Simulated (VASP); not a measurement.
# NiO (Pm-3m) in VASP: notebook, part 2 of 2

VASP 6.6.1.

## (4) Single point, PBE, collinear spin, ferromagnetic start

This run uses another cell than the first one, of 7.86 Å³/atom.

Contents of INCAR:

```
  ALGO = Normal
  EDIFF = 1E-6
  ENCUT = 600
  GGA = PE
  GGA_COMPAT = False
  ISIF = 2
  ISMEAR = -1
  ISPIN = 2
  LASPH = True
  LCHARG = True
  LELF = True
  LMAXMIX = 4
  LORBIT = 11
  LREAL = False
  LVHAR = True
  LWAVE = False
  MAGMOM = 2.5 0
  NBANDS = 19
  NELM = 200
  PREC = Accurate
  SIGMA = 0.05
```

Contents of KPOINTS:

```
k-points
0
Gamma
  11 11 11
```

Contents of POSCAR:

```
NiO
1.0
    2.5046153800      0.0000000000      0.0000000000
    0.0000000000      2.5046153800      0.0000000000
    0.0000000000      0.0000000000      2.5046153800
Ni O
1 1
Direct
    0.0000000000      0.0000000000      0.0000000000
    0.5000000000      0.5000000000      0.5000000000
```

Potentials or basis: VASP PAW PBE potentials, release 64 (Ni, O).

Run with:

```sh
> cat potpaw_PBE.64/Ni/POTCAR potpaw_PBE.64/O/POTCAR > POTCAR
> mpirun -np 1 vasp_std > vasp.out
```

OUTCAR:

```text
EDIFF = 1E-6
   ENCUT = 600
   GGA = PE
   ISIF = 2
   ISMEAR = -1
   ISPIN = 2
   LASPH = True
   LORBIT = 11
   LREAL = False
   NELM = 200
   PREC = Accurate

 ion  position               nearest neighbor table
   1  0.000  0.000  0.000-   2 2.17   2 2.17   2 2.17   2 2.17   2 2.17   2 2.17   2 2.17   2 2.17

   2  0.500  0.500  0.500-   1 2.17   1 2.17   1 2.17   1 2.17   1 2.17   1 2.17   1 2.17   1 2.17

  LATTYP: Found a simple cubic cell.
 ALAT       =     2.5046153800

  Lattice vectors:

 A1 = (   2.5046153800,   0.0000000000,   0.0000000000)
 A2 = (   0.0000000000,   2.5046153800,   0.0000000000)
 A3 = (   0.0000000000,   0.0000000000,   2.5046153800)

Analysis of symmetry for initial positions (statically):
=====================================================================
 Subroutine PRICEL returns:
 Original cell was already a primitive cell.

 Routine SETGRP: Setting up the symmetry group for a
 simple cubic supercell.

 Subroutine GETGRP returns: Found 48 space group operations
 (whereof 48 operations were pure point group operations)
 out of a pool of 48 trial point group operations.

The static configuration has the point symmetry O_h .

Analysis of symmetry for dynamics (positions and initial velocities):
=====================================================================
 Subroutine PRICEL returns:
 Original cell was already a primitive cell.

 Routine SETGRP: Setting up the symmetry group for a
 simple cubic supercell.

 Subroutine GETGRP returns: Found 48 space group operations
 (whereof 48 operations were pure point group operations)
 out of a pool of 48 trial point group operations.

The dynamic configuration has the point symmetry O_h .

Analysis of structural, dynamic, and magnetic symmetry:
=====================================================================
 Subroutine PRICEL returns:
 Original cell was already a primitive cell.

 Routine SETGRP: Setting up the symmetry group for a
 simple cubic supercell.

 Subroutine GETGRP returns: Found 48 space group operations
 (whereof 48 operations were pure point group operations)
 out of a pool of 48 trial point group operations.

The overall configuration has the point symmetry O_h .

 Subroutine INISYM returns: Found 48 space group operations
 (whereof 48 operations are pure point group operations),
 and found     1 'primitive' translations

----------------------------------------------------------------------------------------

                                     Primitive cell

  volume of cell :      15.7117

  direct lattice vectors                    reciprocal lattice vectors
     2.504615380  0.000000000  0.000000000     0.399262900  0.000000000  0.000000000
     0.000000000  2.504615380  0.000000000     0.000000000  0.399262900  0.000000000
     0.000000000  0.000000000  2.504615380     0.000000000  0.000000000  0.399262900

  length of vectors
     2.504615380  2.504615380  2.504615380     0.399262900  0.399262900  0.399262900

  position of ions in fractional coordinates (direct lattice)
     0.000000000  0.000000000  0.000000000
     0.500000000  0.500000000  0.500000000

  ion indices of the primitive-cell ions
[... 65 lines left out ...]
 SYSTEM =  unknown system
   PREC   = accura    normal or accurate (medium, high low for compatibility)
   ISTART =      0    job   : 0-new  1-cont  2-samecut
   ICHARG =      2    charge: 1-file 2-atom 10-const
   ISPIN  =      2    spin polarized calculation?
   LNONCOLLINEAR =      F non collinear calculations
   LSORBIT =      F    spin-orbit coupling
   LASPH  =      T    aspherical Exc in radial PAW
   ENCUT  =  600.0 eV  44.10 Ry    6.64 a.u.   5.00  5.00  5.00*2*pi/ulx,y,z
   NELM   =    200;   NELMIN=  2; NELMDL= -5     # of ELM steps
   EDIFF  = 0.1E-05   stopping-criterion for ELM
   LREAL  =      F    real-space projection
   EDIFFG = 0.1E-04   stopping-criterion for IOM
   NSW    =      0    number of steps for IOM
   IBRION =     -1    ionic relax: 0-MD 1-quasi-New 2-CG
   NFREE  =      0    steps in history (QN), initial steepest desc. (CG)
   ISIF   =      2    stress and relaxation
   ISYM   =      2    0-nonsym 1-usesym 2-fastsym
   POTIM  = 0.5000    time-step for ionic-motion
   TEBEG  =    0.0;   TEEND  =   0.0 temperature during run
   PSTRESS=    0.0 pullay stress
   NELECT =      16.0000    total number of electrons
   NUPDOWN=      -1.0000    fix difference up-down
   EMIN   =  10.00;   EMAX   =-10.00  energy-range for DOS
   EFERMI =   0.00;   METHOD = LEGACY
   ISMEAR =    -1;   SIGMA  =   0.05  broadening in eV -4-tet -1-fermi 0-gaus
   EFERMI_NEDOS =   21; number of points for ismear=-14 and -15
   IALGO  =     38    algorithm
   IMIX   =      4    mixing-type and parameters
     AMIX     =   0.40;   BMIX     =  1.00
     AMIX_MAG =   1.60;   BMIX_MAG =  1.00
  volume/ion in A,a.u.               =       7.86        53.01
  Fermi-wavevector in a.u.,A,eV,Ry     =   1.647051  3.112476 36.909583  2.712778
  Thomas-Fermi vector in A             =   2.736576
   LORBIT       =     11    0 simple, 1 ext, 2 COOP (PROOUT), +10 PAW based schemes
   GGA     = PE    functional components
   LHFCALC =     F    Hartree Fock is set to
   AEXX    =    0.0000 exact exchange contribution
   IVDW    =     0    specifies the selected vdW correction
   LEPSILON=     F    determine dielectric tensor
   LRPA    =     F    only Hartree local field effects (RPA)
 spin polarized calculation
  energy-cutoff  :      600.00
  volume of cell :       15.71
 maximum number of plane-waves:       537
   NGX = 11   NGY = 11   NGZ = 11

 number of electron      15.9999993 magnetization       0.7513045

 Free energy of the ion-electron system (eV)
  ---------------------------------------------------
  ext. energy  EPLUGINS =         0.00000000
  ---------------------------------------------------
  free energy    TOTEN  =       -10.33869884 eV

  energy without entropy =      -10.31278358  energy(sigma->0) =      -10.32574121

 E-fermi :   9.7650     XC(G=0): -13.7254

 val. band max:        9.7643036537   @ k =   0.3636   0.2727   0.1818
 cond. band min:       9.7733368622   @ k =   0.4545   0.4545   0.0909
 fundamental gap:      0.0090332086
 Fermi energy:         9.7650319335

 spin component 1

 k-point     1 :       0.0000    0.0000    0.0000
  band No.  band energies     occupation
      1     -11.5843      1.00000
      2       6.0887      1.00000
      3       6.0887      1.00000
      4       6.7311      1.00000
      5       6.7311      1.00000
      6       6.7311      1.00000
[... 517 lines left out ...]
     18      42.4228      0.00000
     19      46.7113      0.00000

 [... further k-points ...]

 spin component 2

 k-point     1 :       0.0000    0.0000    0.0000
  band No.  band energies     occupation
      1     -11.3546      1.00000
      2       6.5251      1.00000
      3       6.5251      1.00000
      4       7.0155      1.00000
      5       7.0155      1.00000
      6       7.0155      1.00000
[... 517 lines left out ...]
     18      42.5042      0.00000
     19      46.7887      0.00000

 [... further k-points ...]

------------------------ aborting loop because EDIFF is reached ----------------------------------------

  FORCE on cell =-STRESS in cart. coord.  units (eV):
  Direction    XX          YY          ZZ          XY          YZ          ZX
  --------------------------------------------------------------------------------------
  -------------------------------------------------------------------------------------
  Total        2.4493044      2.4493044      2.4493044     -0.0000000      0.0000000      0.0000000
  in kB      249.7642137    249.7642137    249.7642137     -0.0000000      0.0000000      0.0000000
  external PRESSURE =     249.7642137 kB  Pullay stress =       0.0000000 kB

 VOLUME and BASIS-vectors are now :
 -----------------------------------------------------------------------------
  energy-cutoff  :      600.00
  volume of cell :       15.71
      direct lattice vectors                 reciprocal lattice vectors
     2.504615380  0.000000000  0.000000000     0.399262900  0.000000000  0.000000000
     0.000000000  2.504615380  0.000000000     0.000000000  0.399262900  0.000000000
     0.000000000  0.000000000  2.504615380     0.000000000  0.000000000  0.399262900

 POSITION                                       TOTAL-FORCE (eV/Angst)
 -----------------------------------------------------------------------------------
      0.00000      0.00000      0.00000         0.000000      0.000000      0.000000
      1.25231      1.25231      1.25231         0.000000      0.000000      0.000000
 -----------------------------------------------------------------------------------
    total drift:                                0.000000      0.000000      0.000000

  FREE ENERGIE OF THE ION-ELECTRON SYSTEM (eV)
  ---------------------------------------------------
  free  energy   TOTEN  =       -10.3386988416 eV

  energy  without entropy=      -10.3127835825  energy(sigma->0) =      -10.32574121

 total charge

# of ion       s       p       d       tot
------------------------------------------
    1        0.344   0.445   8.382   9.171
    2        1.600   3.324   0.000   4.924
--------------------------------------------------
tot          1.944   3.769   8.382  14.095

 magnetization (x)

# of ion       s       p       d       tot
------------------------------------------
    1       -0.004  -0.002   0.586   0.580
    2        0.003   0.154   0.000   0.157
--------------------------------------------------
tot         -0.001   0.152   0.586   0.738
```

OSZICAR:

```text
N       E                     dE             d eps       ncg     rms          rms(c)
DAV:   1     0.926918603400E+02    0.92692E+02   -0.78685E+03  4571   0.121E+03
DAV:   2    -0.751042246393E+01   -0.10020E+03   -0.86682E+02  4405   0.259E+02
DAV:   3    -0.131383739458E+02   -0.56280E+01   -0.54715E+01  4748   0.613E+01
[... 15 lines left out ...]
DAV:  19    -0.103386812372E+02   -0.84151E-05   -0.77925E-06  5942   0.488E-02    0.251E-02
DAV:  20    -0.103386932036E+02   -0.11966E-04   -0.37316E-05  5498   0.128E-01    0.111E-02
DAV:  21    -0.103386946108E+02   -0.14072E-05   -0.44540E-06  5383   0.195E-02    0.114E-02
DAV:  22    -0.103386979608E+02   -0.33499E-05   -0.18864E-05  5513   0.914E-02    0.327E-03
DAV:  23    -0.103386988416E+02   -0.88081E-06   -0.35661E-06  5241   0.285E-02
   1 F= -.10338699E+02 E0= -.10325741E+02  d E =-.259153E-01  mag=     0.7364
```

It took 44 s on 1 thread of Intel Xeon 8481C, shared host; peak memory 0.15 GiB.

What came out:

```
Free energy                                           : -10.3387 eV
Pressure                                              : 25.0 GPa
Net moment                                            : 0.75 μB per cell
Site moments                                          : Ni +0.58; O +0.16 μB
Valence electrons inside the program's atomic spheres : Ni 9.17; O 4.92
```

Levels at points of the mesh, in eV from the Fermi level:
Spin up:
```
           k point  band 6  band 7  band 8  band 9  band 10  band 11  band 12  band 13
(0.00, 0.00, 0.00)   -3.03   -1.27   -1.27   -1.27     1.80    16.65    16.65    22.14
```
Spin down:
| k point | band 5 | band 6 | band 7 | band 8 | band 9 | band 10 | band 11 | band 12 |
| --- | --- | --- | --- | --- | --- | --- | --- | --- |
| (0.00, 0.00, 0.00) | -2.75 | -2.75 | -0.57 | -0.57 | -0.57 | 1.97 | 16.77 | 16.77 |

Caveat: the cell stands under pressure; a cell with one magnetic atom can't hold antiferromagnetic order, which such compounds often take; semilocal functionals often make such compounds metallic where correlation or magnetic order opens a gap, which also shifts bond lengths. With open d or f shells a metallic result of PBE can be an artefact of self-interaction; +U or a hybrid may open a gap.

## (5) The runs side by side

| potentials or basis | cell | cutoff (eV) | second try | gap on the mesh (eV) | pressure (GPa) | moment (μB) |
| --- | --- | --- | --- | --- | --- | --- |
| VASP PAW PBE potentials, release 64 (Ni_sv_GW, O_h) | a = 2.554 Å, 2 atoms | 1340 | - | none | 12.4 | 1.74 |
| VASP PAW PBE potentials, release 64 (Ni, O) | a = 2.488 Å, 2 atoms | 800 | crashed | none | 30.5 | 0.00 |
| VASP PAW PBE potentials, release 64 (Ni, O) | a = 2.505 Å, 2 atoms | 600 | - | none | 25.0 | 0.75 |

Alike in all rows: task single point; level PBE; spin collinear, ferromagnetic start; k mesh 11 × 11 × 11; smearing fermi-dirac 0.05 eV.

Caveats: the cell stands under pressure; semilocal functionals often make such compounds metallic where correlation or magnetic order opens a gap, which also shifts bond lengths; a cell with one magnetic atom can't hold antiferromagnetic order, which such compounds often take (at least some runs); the moments typed at the start vanished in this run (at least some runs).

Absolute energies hang on the potentials; compare differences alone.

The gap in the log of VASP goes by the Fermi energy; the results here count the filled bands.